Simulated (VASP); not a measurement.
# Ca2TiCl2O2 (I4/mmm) in VASP: single point with r2SCAN

Aim: the single point of Ca2TiCl2O2 with r2SCAN.

All numbers are computed with VASP 6.6.1; they aren't measurements. Logs are shortened: lines on timing, memory, paths and dates and some standing lists are left out, and cuts for length are marked.

## Step 1: The cell of the first run

Symmetry: I4/mmm, No. 139, tetragonal system. Conventional cell: a = 3.989 Å, b = 3.989 Å, c = 14.459 Å, α = 90.00°, β = 90.00°, γ = 90.00°. Ti (site symmetry 4/mmm) has 4 O at 1.99 Å and 2 Cl at 2.60 Å within 2.6 Å. O (site symmetry mmm) has 2 Ti at 1.99 Å and 4 Ca at 2.52 Å within 2.6 Å. Ca (site symmetry 4mm) has 4 O at 2.52 Å and 5 Cl at 3.01 to 3.09 Å and 1 Ca at 3.07 Å and 4 Ti at 3.21 Å within 3.3 Å. Within 3.5 Å of Cl (site symmetry 4mm) lie 1 Ti at 2.60 Å and 5 Ca at 3.01 to 3.09 Å and 4 O at 3.28 Å and 4 Cl at 3.48 Å.

## Step 2: Single point, r2SCAN

POSCAR

```
Ca2TiCl2O2
1.0
    0.0000000000      3.9886715711      0.0000000000
    3.9886715711      0.0000000000      0.0000000000
    1.9943357856      1.9943357856     -7.2294538206
Ti O Ca Cl
1 2 2 2
Direct
    0.0000000000      0.0000000000      0.0000000000
    0.5000000000      0.0000000000      0.0000000000
    0.0000000000      0.5000000000      0.0000000000
    0.3937332734      0.3937332734      0.2125334533
    0.6062667266      0.6062667266      0.7874665467
    0.1797086846      0.1797086846      0.6405826308
    0.8202913154      0.8202913154      0.3594173692
```

INCAR.step1

```
SYSTEM = Ca2TiCl2O2
PREC = Accurate ; ENCUT = 660
ISMEAR = -1 ; SIGMA = 0.0249
LREAL = .FALSE. ; LASPH = .TRUE.
NELM = 120 ; NBANDS = 38
GGA = PE ; ALGO = Normal
EDIFF = 1E-5 ; LWAVE = .TRUE.
LCHARG = .FALSE. ; GGA_COMPAT = .FALSE.
```

INCAR.step2

```
SYSTEM = Ca2TiCl2O2
PREC = Accurate ; ENCUT = 660
EDIFF = 1E-6 ; ISMEAR = -1
SIGMA = 0.0249 ; LREAL = .FALSE.
LASPH = .TRUE. ; NELM = 120
ALGO = Normal ; ISIF = 2
LWAVE = .FALSE. ; LCHARG = .TRUE.
METAGGA = R2SCAN ; LMIXTAU = .TRUE.
LELF = .TRUE. ; LVHAR = .TRUE.
NBANDS = 38 ; ISTART = 1
GGA_COMPAT = .FALSE.
```

KPOINTS

```
regular mesh
0
G
  6 6 6
  0 0 0
```

Potentials or basis: VASP PAW PBE potentials, release 64 (Ti_sv, O, Ca_sv, Cl).

Run with:

```console
> cat potpaw_PBE.64/Ti_sv/POTCAR potpaw_PBE.64/O/POTCAR potpaw_PBE.64/Ca_sv/POTCAR potpaw_PBE.64/Cl/POTCAR > POTCAR
> cp INCAR.step1 INCAR
> mpirun -np 1 vasp_std > vasp.out
> cp INCAR.step2 INCAR
> mpirun -np 1 vasp_std > vasp.out
```

OUTCAR:

```text
SYSTEM = Ca2TiCl2O2
   PREC = Accurate
   ENCUT = 660
   EDIFF = 1E-6
   ISMEAR = -1
   LREAL = .FALSE.
   LASPH = .TRUE.
   NELM = 120
   ISIF = 2
   METAGGA = R2SCAN
   ISTART = 1

 ion  position               nearest neighbor table
   1  0.000  0.000  0.000-   2 1.99   3 1.99   3 1.99   2 1.99   6 2.60   7 2.60
   2  0.500  0.000  0.000-   1 1.99   1 1.99   4 2.52   5 2.52   4 2.52   5 2.52
   3  0.000  0.500  0.000-   1 1.99   1 1.99   5 2.52   4 2.52   4 2.52   5 2.52
   4  0.394  0.394  0.213-   3 2.52   2 2.52   2 2.52   3 2.52   5 3.07
   5  0.606  0.606  0.787-   2 2.52   3 2.52   2 2.52   3 2.52   4 3.07
   6  0.180  0.180  0.641-   1 2.60
   7  0.820  0.820  0.359-   1 2.60

  LATTYP: Found a body centered tetragonal cell.
 ALAT       =     3.9886715711
 C/A-ratio  =     3.6249932800

  Lattice vectors:

 A1 = (  -1.9943357856,   1.9943357855,   7.2294538206)
 A2 = (   1.9943357855,  -1.9943357856,   7.2294538206)
 A3 = (   1.9943357856,   1.9943357856,  -7.2294538206)

Analysis of symmetry for initial positions (statically):
=====================================================================
 Subroutine PRICEL returns:
 Original cell was already a primitive cell.

 Routine SETGRP: Setting up the symmetry group for a
 body centered tetragonal supercell.

 Subroutine GETGRP returns: Found 16 space group operations
 (whereof 16 operations were pure point group operations)
 out of a pool of 16 trial point group operations.

The static configuration has the point symmetry D_4h.

Analysis of symmetry for dynamics (positions and initial velocities):
=====================================================================
 Subroutine PRICEL returns:
 Original cell was already a primitive cell.

 Routine SETGRP: Setting up the symmetry group for a
 body centered tetragonal supercell.

 Subroutine GETGRP returns: Found 16 space group operations
 (whereof 16 operations were pure point group operations)
 out of a pool of 16 trial point group operations.

The dynamic configuration has the point symmetry D_4h.

 Subroutine INISYM returns: Found 16 space group operations
 (whereof 16 operations are pure point group operations),
 and found     1 'primitive' translations

----------------------------------------------------------------------------------------

                                     Primitive cell

  volume of cell :     115.0170

  direct lattice vectors                    reciprocal lattice vectors
     0.000000000  3.988671571  0.000000000     0.000000000  0.250710038  0.069161518
     3.988671571  0.000000000  0.000000000     0.250710038  0.000000000  0.069161518
     1.994335786  1.994335786 -7.229453821     0.000000000  0.000000000 -0.138323036

  length of vectors
     3.988671571  3.988671571  7.760138723     0.260074679  0.260074679  0.138323036

  position of ions in fractional coordinates (direct lattice)
     0.000000000  0.000000000  0.000000000
     0.500000000  0.000000000  0.000000000
     0.000000000  0.500000000  0.000000000
     0.393733273  0.393733273  0.212533453
     0.606266727  0.606266727  0.787466547
     0.179708685  0.179708685  0.640582631
     0.820291315  0.820291315  0.359417369

  ion indices of the primitive-cell ions
   primitive index   ion index
                 1           1
                 2           2
                 3           3
                 4           4
                 5           5
                 6           6
                 7           7

----------------------------------------------------------------------------------------

 KPOINTS: regular mesh

Automatic generation of k-mesh.
 Grid dimensions read from file:
 generate k-points for:    6    6    6

 Generating k-lattice:

  Cartesian coordinates                     Fractional coordinates (reciprocal lattice)
     0.000000000  0.041785006  0.011526920     0.166666667  0.000000000 -0.000000000
     0.041785006  0.000000000  0.011526920     0.000000000  0.166666667 -0.000000000
     0.000000000  0.000000000 -0.023053839     0.000000000  0.000000000  0.166666667

  Length of vectors
     0.043345780  0.043345780  0.023053839

  Shift w.r.t. Gamma in fractional coordinates (k-lattice)
     0.000000000  0.000000000  0.000000000

 Subroutine IBZKPT returns following result:
 ===========================================

 Found     30 irreducible k-points:

 Following reciprocal coordinates:
            Coordinates               Weight
  0.000000  0.000000  0.000000      1.000000
  0.166667  0.000000  0.000000      8.000000
  0.333333  0.000000 -0.000000      8.000000
  0.500000  0.000000  0.000000      4.000000
  0.166667  0.166667  0.000000      8.000000
  0.333333  0.166667  0.000000     16.000000
[... 16 lines left out ...]
 -0.333333 -0.333333  0.166667      4.000000
 -0.166667 -0.333333  0.166667     16.000000
 [... further k-points ...]
   k-points           NKPTS =     30   k-points in BZ     NKDIM =     30   number of bands    NBANDS=     38
   number of dos      NEDOS =    301   number of ions     NIONS =      7
   total plane-waves  NPLWV =  90720
   dimension x,y,z NGX =    36 NGY =   36 NGZ =   70
   dimension x,y,z NGXF=    72 NGYF=   72 NGZF=  140
   ions per type =               1   2   2   2
   NGX,Y,Z   is equivalent  to a cutoff of  15.00, 15.00, 15.00 a.u.
   NGXF,Y,Z  is equivalent  to a cutoff of  30.01, 30.01, 29.99 a.u.
 SYSTEM =  Ca2TiCl2O2
   PREC   = accura    normal or accurate (medium, high low for compatibility)
   ISTART =      1    job   : 0-new  1-cont  2-samecut
   ICHARG =      0    charge: 1-file 2-atom 10-const
   ISPIN  =      1    spin polarized calculation?
   LNONCOLLINEAR =      F non collinear calculations
   LSORBIT =      F    spin-orbit coupling
   LASPH  =      T    aspherical Exc in radial PAW
   ENCUT  =  660.0 eV  48.51 Ry    6.96 a.u.   8.36  8.36 16.26*2*pi/ulx,y,z
   NELM   =    120;   NELMIN=  2; NELMDL=  0     # of ELM steps
   EDIFF  = 0.1E-05   stopping-criterion for ELM
   LREAL  =      F    real-space projection
[... 7 lines left out ...]
   TEBEG  =    0.0;   TEEND  =   0.0 temperature during run
   PSTRESS=    0.0 pullay stress
   NELECT =      58.0000    total number of electrons
   NUPDOWN=      -1.0000    fix difference up-down
   EMIN   =  10.00;   EMAX   =-10.00  energy-range for DOS
   EFERMI =   0.00;   METHOD = LEGACY
   ISMEAR =    -1;   SIGMA  =   0.02  broadening in eV -4-tet -1-fermi 0-gaus
   EFERMI_NEDOS =   21; number of points for ismear=-14 and -15
   IALGO  =     38    algorithm
   IMIX   =      4    mixing-type and parameters
     AMIX     =   0.40;   BMIX     =  1.00
     AMIX_MAG =   1.60;   BMIX_MAG =  1.00
  volume/ion in A,a.u.               =      16.43       110.88
  Fermi-wavevector in a.u.,A,eV,Ry     =   1.303057  2.462421 23.102122  1.697958
  Thomas-Fermi vector in A             =   2.434084
   LORBIT       =      0    0 simple, 1 ext, 2 COOP (PROOUT), +10 PAW based schemes
   METAGGA = R2SCAN    functional components
   LHFCALC =     F    Hartree Fock is set to
   AEXX    =    0.0000 exact exchange contribution
   IVDW    =     0    specifies the selected vdW correction
   LEPSILON=     F    determine dielectric tensor
   LRPA    =     F    only Hartree local field effects (RPA)
 non-spin polarized calculation
  energy-cutoff  :      660.00
  volume of cell :      115.02
 maximum number of plane-waves:      4454
 NGX is ok and might be reduce to    36

 number of electron      58.0000001 magnetization

 Free energy of the ion-electron system (eV)
  ---------------------------------------------------
  ext. energy  EPLUGINS =         0.00000000
  ---------------------------------------------------
  free energy    TOTEN  =       -69.59703817 eV

  energy without entropy =      -69.59248843  energy(sigma->0) =      -69.59476330

 E-fermi :   7.8645     XC(G=0): -10.6908

 val. band max:        7.8519624876   @ k =  -0.1667   0.0000   0.1667
 cond. band min:       7.8830569717   @ k =   0.1667   0.1667   0.0000
 fundamental gap:      0.0310944842
 Fermi energy:         7.8644728884

 k-point     1 :       0.0000    0.0000    0.0000
  band No.  band energies     occupation
      1     -52.1100      2.00000
      2     -37.1261      2.00000
      3     -37.0824      2.00000
      4     -27.5033      2.00000
      5     -27.5033      2.00000
      6     -27.3949      2.00000
[... 30 lines left out ...]
     37      10.0117      0.00000
     38      10.2121      0.00000

 k-point     2 :       0.1667    0.0000    0.0000
  band No.  band energies     occupation
      1     -52.1095      2.00000
      2     -37.1250      2.00000
      3     -37.0814      2.00000
      4     -27.5278      2.00000
      5     -27.5024      2.00000
      6     -27.3944      2.00000
[... 30 lines left out ...]
     37      10.2543      0.00000
     38      10.3390      0.00000

 k-point     3 :       0.3333    0.0000   -0.0000
  band No.  band energies     occupation
      1     -52.1087      2.00000
      2     -37.1226      2.00000
      3     -37.0793      2.00000
      4     -27.5762      2.00000
      5     -27.5005      2.00000
      6     -27.3935      2.00000
[... 30 lines left out ...]
     37      10.3059      0.00000
     38      10.5100      0.00000

 k-point     4 :       0.5000    0.0000    0.0000
  band No.  band energies     occupation
      1     -52.1083      2.00000
      2     -37.1215      2.00000
      3     -37.0782      2.00000
      4     -27.6001      2.00000
      5     -27.4996      2.00000
      6     -27.3931      2.00000
[... 30 lines left out ...]
     37      10.2571      0.00000
     38      10.5161      0.00000
[... 703 lines left out ...]
      4     -27.5999      2.00000
      5     -27.5249      2.00000
      6     -27.3921      2.00000
[... 30 lines left out ...]
     37      10.3127      0.00000
     38      10.6686      0.00000

 k-point    23 :      -0.3333   -0.3333    0.1667
  band No.  band energies     occupation
      1     -52.1074      2.00000
      2     -37.1187      2.00000
      3     -37.0763      2.00000
      4     -27.5756      2.00000
      5     -27.5748      2.00000
      6     -27.3910      2.00000
[... 30 lines left out ...]
     37      10.4908      0.00000
     38      10.5169      0.00000

 k-point    24 :      -0.1667   -0.3333    0.1667
  band No.  band energies     occupation
      1     -52.1083      2.00000
      2     -37.1212      2.00000
      3     -37.0784      2.00000
      4     -27.5759      2.00000
      5     -27.5256      2.00000
      6     -27.3927      2.00000
[... 30 lines left out ...]
     37      10.2753      0.00000
     38      10.5179      0.00000

 [... further k-points ...]

------------------------ aborting loop because EDIFF is reached ----------------------------------------

  FORCE on cell =-STRESS in cart. coord.  units (eV):
  Direction    XX          YY          ZZ          XY          YZ          ZX
  --------------------------------------------------------------------------------------
  -------------------------------------------------------------------------------------
  Total        0.4068393      0.4068393      0.2538283      0.0000000     -0.0000000     -0.0000000
  in kB        5.6672371      5.6672371      3.5358068      0.0000000     -0.0000000     -0.0000000
  external PRESSURE =       4.9567604 kB  Pullay stress =       0.0000000 kB

 VOLUME and BASIS-vectors are now :
 -----------------------------------------------------------------------------
  energy-cutoff  :      660.00
  volume of cell :      115.02
      direct lattice vectors                 reciprocal lattice vectors
     0.000000000  3.988671571  0.000000000     0.000000000  0.250710038  0.069161518
     3.988671571  0.000000000  0.000000000     0.250710038  0.000000000  0.069161518
     1.994335786  1.994335786 -7.229453821     0.000000000  0.000000000 -0.138323036

 POSITION                                       TOTAL-FORCE (eV/Angst)
 -----------------------------------------------------------------------------------
      0.00000      0.00000      0.00000         0.000000      0.000000      0.000000
      0.00000      1.99434      0.00000         0.000000      0.000000      0.000000
      1.99434      0.00000      0.00000         0.000000      0.000000      0.000000
      1.99434      1.99434     -1.53650         0.000000      0.000000     -0.071474
      3.98867      3.98867     -5.69295        -0.000000     -0.000000      0.071474
      1.99434      1.99434     -4.63106        -0.000000     -0.000000      0.027986
      3.98867      3.98867     -2.59839         0.000000      0.000000     -0.027986
 -----------------------------------------------------------------------------------
    total drift:                               -0.000000      0.000000      0.000000

  FREE ENERGIE OF THE ION-ELECTRON SYSTEM (eV)
  ---------------------------------------------------
  free  energy   TOTEN  =       -69.5970381720 eV

  energy  without entropy=      -69.5924884344  energy(sigma->0) =      -69.59476330
```

It took 21 min on 1 thread of Intel Xeon 8259CL, shared host; peak memory 0.45 GiB.

What came out:

- Free energy: -69.5970 eV
- Pressure: 0.5 GPa
- Largest force: 0.071 eV/Å
- Band gap on the k mesh: zero (bands 29 and 30 overlap by 1.49 eV)

Forces in eV/Å, atoms in the order of the input:
```
Ti   0.000  0.000  0.000
O    0.000  0.000  0.000
O    0.000  0.000  0.000
Ca   0.000  0.000 -0.071
Ca   0.000  0.000  0.071
Cl   0.000  0.000  0.028
Cl   0.000  0.000 -0.028
```

Caveat: the PAW data sets were made with another functional, which shifts forces and pressure a little; semilocal functionals often make such compounds metallic where correlation or magnetic order opens a gap, which also shifts bond lengths.

The gap in the log of VASP goes by the Fermi energy; the results here count the filled bands.